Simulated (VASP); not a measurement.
# BeC2 (I4/mmm) in VASP: further runs

Runs on BeC2. Level: LDA. Tasks: relaxation of cell and atoms, single point.

Everything below comes from runs of VASP 6.6.1. Logs are shortened: lines on timing, memory, paths and dates and some standing lists are left out, and cuts for length are marked.

### Step 1. The cell of the first run

The structure is tetragonal, space group I4/mmm (No. 139). Conventional cell: a = 3.551 Å, b = 3.551 Å, c = 4.642 Å, α = 90.00°, β = 90.00°, γ = 90.00°. Within 2.3 Å of Be (site symmetry 4/mmm) lie 2 C at 1.70 Å. C (site symmetry 4mm) has 1 C at 1.24 Å and 1 Be at 1.70 Å within 1.7 Å.

### Step 2. Relaxation of cell and atoms, LDA

INCAR

```
SYSTEM = BeC2
ALGO     = Normal         ! electronic algorithm
EDIFF    = 1E-7           ! SCF threshold, eV
EDIFFG   = -0.001         ! ionic threshold
ENCUT    = 600            ! plane-wave cutoff, eV
GGA_COMPAT= .False.      
IBRION   = 2              ! ionic algorithm
ISIF     = 3              ! what is computed and relaxed
ISMEAR   = 0              ! smearing method
LASPH    = .True.         ! aspherical terms in the spheres
LCHARG   = .False.        ! write CHGCAR
LREAL    = .False.        ! projectors in reciprocal space
LWAVE    = .False.        ! write WAVECAR
NELM     = 120            ! most SCF steps
NELMIN   = 4            
NSW      = 80             ! ionic steps
PREC     = Accurate       ! precision mode
SIGMA    = 0.01           ! smearing width, eV
```

KPOINTS

```
k-points
0
Gamma
  12 12 12
  0 0 0
```

POSCAR

```
BeC2
1.0
   -1.7757233718      1.7757233718      2.3208842340
    1.7757233718     -1.7757233718      2.3208842340
    1.7757233718      1.7757233718     -2.3208842340
Be C
1 2
Direct
    0.0000000000      0.0000000000      0.0000000000
    0.6340594767      0.6340594767      0.0000000000
    0.3659405233      0.3659405233      0.0000000000
```

Potentials or basis: VASP PAW LDA potentials, release 64 (Be, C).

Run with:

```bash
> cat potpaw_LDA.64/Be/POTCAR potpaw_LDA.64/C/POTCAR > POTCAR
> mpirun -np 1 vasp_std > vasp.out
```

OUTCAR:

```text
SYSTEM = BeC2
   EDIFF = 1E-7
   EDIFFG = -0.001
   ENCUT = 600
   IBRION = 2
   ISIF = 3
   ISMEAR = 0
   LASPH = .True.
   LREAL = .False.
   NELM = 120
   NELMIN = 4
   NSW = 80
   PREC = Accurate

 ion  position               nearest neighbor table
   1  0.000  0.000  0.000-   2 1.70   3 1.70
   2  0.634  0.634  0.000-   3 1.24   1 1.70
   3  0.366  0.366  0.000-   2 1.24   1 1.70

  LATTYP: Found a body centered tetragonal cell.
 ALAT       =     3.5514467436
 C/A-ratio  =     1.3070077642

  Lattice vectors:

 A1 = (  -1.7757233718,   1.7757233718,   2.3208842340)
 A2 = (   1.7757233718,  -1.7757233718,   2.3208842340)
 A3 = (   1.7757233718,   1.7757233718,  -2.3208842340)

Analysis of symmetry for initial positions (statically):
=====================================================================
 Subroutine PRICEL returns:
 Original cell was already a primitive cell.

 Routine SETGRP: Setting up the symmetry group for a
 body centered tetragonal supercell.

 Subroutine GETGRP returns: Found 16 space group operations
 (whereof 16 operations were pure point group operations)
 out of a pool of 16 trial point group operations.

The static configuration has the point symmetry D_4h.

Analysis of symmetry for dynamics (positions and initial velocities):
=====================================================================
 Subroutine PRICEL returns:
 Original cell was already a primitive cell.

 Routine SETGRP: Setting up the symmetry group for a
 body centered tetragonal supercell.

 Subroutine GETGRP returns: Found 16 space group operations
 (whereof 16 operations were pure point group operations)
 out of a pool of 16 trial point group operations.

The dynamic configuration has the point symmetry D_4h.

 Subroutine INISYM returns: Found 16 space group operations
 (whereof 16 operations are pure point group operations),
 and found     1 'primitive' translations

----------------------------------------------------------------------------------------

                                     Primitive cell

  volume of cell :      29.2728

  direct lattice vectors                    reciprocal lattice vectors
    -1.775723372  1.775723372  2.320884234     0.000000000  0.281575389  0.215435131
     1.775723372 -1.775723372  2.320884234     0.281575389  0.000000000  0.215435131
     1.775723372  1.775723372 -2.320884234     0.281575389  0.281575389  0.000000000

  length of vectors
     3.419486893  3.419486893  3.419486893     0.354537721  0.354537721  0.398207735

  position of ions in fractional coordinates (direct lattice)
     0.000000000  0.000000000  0.000000000
     0.634059477  0.634059477  0.000000000
     0.365940523  0.365940523  0.000000000

  ion indices of the primitive-cell ions
   primitive index   ion index
                 1           1
                 2           2
                 3           3

----------------------------------------------------------------------------------------

 KPOINTS: k-points

Automatic generation of k-mesh.
 Grid dimensions read from file:
 generate k-points for:   12   12   12

 Generating k-lattice:

  Cartesian coordinates                     Fractional coordinates (reciprocal lattice)
     0.000000000  0.023464616  0.017952928     0.083333333 -0.000000000  0.000000000
     0.023464616  0.000000000  0.017952928    -0.000000000  0.083333333  0.000000000
     0.023464616  0.023464616  0.000000000     0.000000000  0.000000000  0.083333333

  Length of vectors
     0.029544810  0.029544810  0.033183978

  Shift w.r.t. Gamma in fractional coordinates (k-lattice)
     0.000000000  0.000000000  0.000000000

 Subroutine IBZKPT returns following result:
 ===========================================

 Found    163 irreducible k-points:

 Following reciprocal coordinates:
            Coordinates               Weight
  0.000000  0.000000  0.000000      1.000000
  0.083333 -0.000000  0.000000      8.000000
  0.166667  0.000000 -0.000000      8.000000
  0.250000  0.000000 -0.000000      8.000000
  0.333333 -0.000000  0.000000      8.000000
  0.416667  0.000000 -0.000000      8.000000
[... 16 lines left out ...]
  0.500000  0.166667  0.000000     16.000000
 -0.416667  0.166667  0.000000     16.000000
 [... further k-points ...]
   k-points           NKPTS =    163   k-points in BZ     NKDIM =    163   number of bands    NBANDS=      9
   number of dos      NEDOS =    301   number of ions     NIONS =      3
   total plane-waves  NPLWV =  21952
   dimension x,y,z NGX =    28 NGY =   28 NGZ =   28
   dimension x,y,z NGXF=    56 NGYF=   56 NGZF=   56
   ions per type =               1   2
   NGX,Y,Z   is equivalent  to a cutoff of  13.61, 13.61, 13.61 a.u.
   NGXF,Y,Z  is equivalent  to a cutoff of  27.23, 27.23, 27.23 a.u.
 SYSTEM =  BeC2
   PREC   = accura    normal or accurate (medium, high low for compatibility)
   ISTART =      0    job   : 0-new  1-cont  2-samecut
   ICHARG =      2    charge: 1-file 2-atom 10-const
   ISPIN  =      1    spin polarized calculation?
   LNONCOLLINEAR =      F non collinear calculations
   LSORBIT =      F    spin-orbit coupling
   LASPH  =      T    aspherical Exc in radial PAW
   ENCUT  =  600.0 eV  44.10 Ry    6.64 a.u.   6.83  6.83  6.83*2*pi/ulx,y,z
   NELM   =    120;   NELMIN=  4; NELMDL= -5     # of ELM steps
   EDIFF  = 0.1E-06   stopping-criterion for ELM
   LREAL  =      F    real-space projection
   EDIFFG = -.1E-02   stopping-criterion for IOM
   NSW    =     80    number of steps for IOM
   IBRION =      2    ionic relax: 0-MD 1-quasi-New 2-CG
   NFREE  =      1    steps in history (QN), initial steepest desc. (CG)
   ISIF   =      3    stress and relaxation
   ISYM   =      2    0-nonsym 1-usesym 2-fastsym
   POTIM  = 0.5000    time-step for ionic-motion
   TEBEG  =    0.0;   TEEND  =   0.0 temperature during run
   PSTRESS=    0.0 pullay stress
   NELECT =      10.0000    total number of electrons
   NUPDOWN=      -1.0000    fix difference up-down
   EMIN   =  10.00;   EMAX   =-10.00  energy-range for DOS
   EFERMI =   0.00;   METHOD = LEGACY
   ISMEAR =     0;   SIGMA  =   0.01  broadening in eV -4-tet -1-fermi 0-gaus
   EFERMI_NEDOS =   21; number of points for ismear=-14 and -15
   IALGO  =     38    algorithm
   IMIX   =      4    mixing-type and parameters
     AMIX     =   0.40;   BMIX     =  1.00
     AMIX_MAG =   1.60;   BMIX_MAG =  1.00
  volume/ion in A,a.u.               =       9.76        65.85
  Fermi-wavevector in a.u.,A,eV,Ry     =   1.144424  2.162647 17.819623  1.309705
  Thomas-Fermi vector in A             =   2.281116
   LORBIT       =      0    0 simple, 1 ext, 2 COOP (PROOUT), +10 PAW based schemes
   GGA     = CA    functional components
   LHFCALC =     F    Hartree Fock is set to
   AEXX    =    0.0000 exact exchange contribution
   IVDW    =     0    specifies the selected vdW correction
   LEPSILON=     F    determine dielectric tensor
   LRPA    =     F    only Hartree local field effects (RPA)
 conjugate gradient relaxation of ions
 non-spin polarized calculation
 Gauss-broadening in eV      SIGMA  =   0.01
  energy-cutoff  :      600.00
  volume of cell :       29.27
 maximum number of plane-waves:       988
   NGX = 13   NGY = 13   NGZ = 13

--------------------------------------- Ionic step        1  -------------------------------------------

 number of electron      10.0000001 magnetization

 Free energy of the ion-electron system (eV)
  ---------------------------------------------------
  ext. energy  EPLUGINS =         0.00000000
  ---------------------------------------------------
  free energy    TOTEN  =       -21.67766593 eV

  energy without entropy =      -21.67766593  energy(sigma->0) =      -21.67766593

------------------------ aborting loop because EDIFF is reached ----------------------------------------

  FORCE on cell =-STRESS in cart. coord.  units (eV):
  Direction    XX          YY          ZZ          XY          YZ          ZX
  --------------------------------------------------------------------------------------
  -------------------------------------------------------------------------------------
  Total        0.0027507      0.0027507     -0.0038631      0.0000000      0.0000000      0.0000000
  in kB        0.1505528      0.1505528     -0.2114380      0.0000000      0.0000000      0.0000000
  external PRESSURE =       0.0298892 kB  Pullay stress =       0.0000000 kB
[... 92 lines left out ...]
  FREE ENERGIE OF THE ION-ELECTRON SYSTEM (eV)
  ---------------------------------------------------
  free  energy   TOTEN  =       -21.6777464625 eV

  energy  without entropy=      -21.6777464625  energy(sigma->0) =      -21.67774646

[... ionic steps 4 to 8 ...]

--------------------------------------- Ionic step        9  -------------------------------------------

 number of electron      10.0000001 magnetization

------------------------ aborting loop because EDIFF is reached ----------------------------------------

  FORCE on cell =-STRESS in cart. coord.  units (eV):
  Direction    XX          YY          ZZ          XY          YZ          ZX
  --------------------------------------------------------------------------------------
  -------------------------------------------------------------------------------------
  Total        0.0022809      0.0022809      0.0085572      0.0000000      0.0000000      0.0000000
  in kB        0.1248015      0.1248015      0.4682084      0.0000000      0.0000000      0.0000000
  external PRESSURE =       0.2392705 kB  Pullay stress =       0.0000000 kB
[... 59 lines left out ...]
  energy  without entropy=      -21.6777905733  energy(sigma->0) =      -21.67779057

--------------------------------------- Ionic step       11  -------------------------------------------

 number of electron      10.0000001 magnetization

 Free energy of the ion-electron system (eV)
  ---------------------------------------------------
  ext. energy  EPLUGINS =         0.00000000
  ---------------------------------------------------
  free energy    TOTEN  =       -21.67779102 eV

  energy without entropy =      -21.67779102  energy(sigma->0) =      -21.67779102

 E-fermi :   2.5141     XC(G=0): -10.3497

 val. band max:        2.4542299175   @ k =  -0.1667   0.1667   0.1667
 cond. band min:       4.4260706751   @ k =   0.5000   0.5000  -0.0000
 fundamental gap:      1.9718407576
 Fermi energy:         2.5140922026

 k-point     1 :       0.0000    0.0000    0.0000
  band No.  band energies     occupation
      1     -11.6598      2.00000
      2      -1.9686      2.00000
      3      -0.6865      2.00000
      4       2.4277      2.00000
      5       2.4277      2.00000
      6       6.4973      0.00000
      7       6.4973      0.00000
      8      10.4318      0.00000
      9      10.4318      0.00000
[... 265 lines left out ...]
 k-point    24 :      -0.4167    0.1667    0.0000
  band No.  band energies     occupation
      1     -10.6393      2.00000
      2      -3.6524      2.00000
      3      -1.5258      2.00000
      4       0.6475      2.00000
      5       1.5482      2.00000
      6       6.0960      0.00000
      7       7.4294      0.00000
      8      10.1823      0.00000
      9      11.9334      0.00000

 [... further k-points ...]
[... 5 lines left out ...]
  --------------------------------------------------------------------------------------
  -------------------------------------------------------------------------------------
  Total        0.0003068      0.0003068     -0.0026259      0.0000000      0.0000000      0.0000000
  in kB        0.0167845      0.0167845     -0.1436512      0.0000000      0.0000000      0.0000000
  external PRESSURE =      -0.0366941 kB  Pullay stress =       0.0000000 kB
[... 18 lines left out ...]
  FREE ENERGIE OF THE ION-ELECTRON SYSTEM (eV)
  ---------------------------------------------------
  free  energy   TOTEN  =       -21.6777910180 eV

  energy  without entropy=      -21.6777910180  energy(sigma->0) =      -21.67779102

 reached required accuracy - stopping structural energy minimisation
```

Wall time 7.4 min (1 thread of Intel Xeon 8481C, shared host); peak memory 0.18 GiB.

Results:

```yaml
Free_energy: -21.6778 eV
Relaxed_volume: 9.76 Å³/atom
Relaxed_cell: a = 3.419 Å, b = 3.419 Å, c = 3.419 Å, α = 117.38°, β = 117.38°, γ = 94.60°
Space_group_after_relaxing_to_0.1_Å: I4/mmm (No. 139)
Energy_gained_by_relaxing: 0.0 meV/atom
Ionic_steps: 11
Pressure_after_relaxing: 0.0 GPa
Band_gap_on_the_k_mesh: 1.97 eV (least direct gap 2.74 eV)
```

Step by step:
```csv
step,energy change (eV),largest force (eV/Å),pressure (GPa),volume (Å³)
1,0.0000,0.1173,0.00,29.27
2,0.0040,0.8275,-1.49,29.27
3,-0.0001,0.0000,-0.19,29.27
4,-0.0001,0.0004,0.23,29.23
5,-0.0001,0.0005,0.04,29.25
6,-0.0001,0.0001,0.03,29.25
7,-0.0001,0.0019,0.03,29.26
8,-0.0001,0.0085,0.02,29.27
9,-0.0001,0.0112,0.02,29.28
10,-0.0001,0.0080,0.01,29.28
11,-0.0001,0.0010,0.00,29.29
```

Final structure:
```
Be C
1.0
    -1.77689    1.77689    2.31902
     1.77689   -1.77689    2.31902
     1.77689    1.77689   -2.31902
Be C
1 2
Cartesian
  0.0000 0.0000 0.0000
  1.7769 1.7769 0.6228
  0.0000 0.0000 1.6962
```

A k mesh can miss the band edges.

(Part 1 of 2 ends here.)
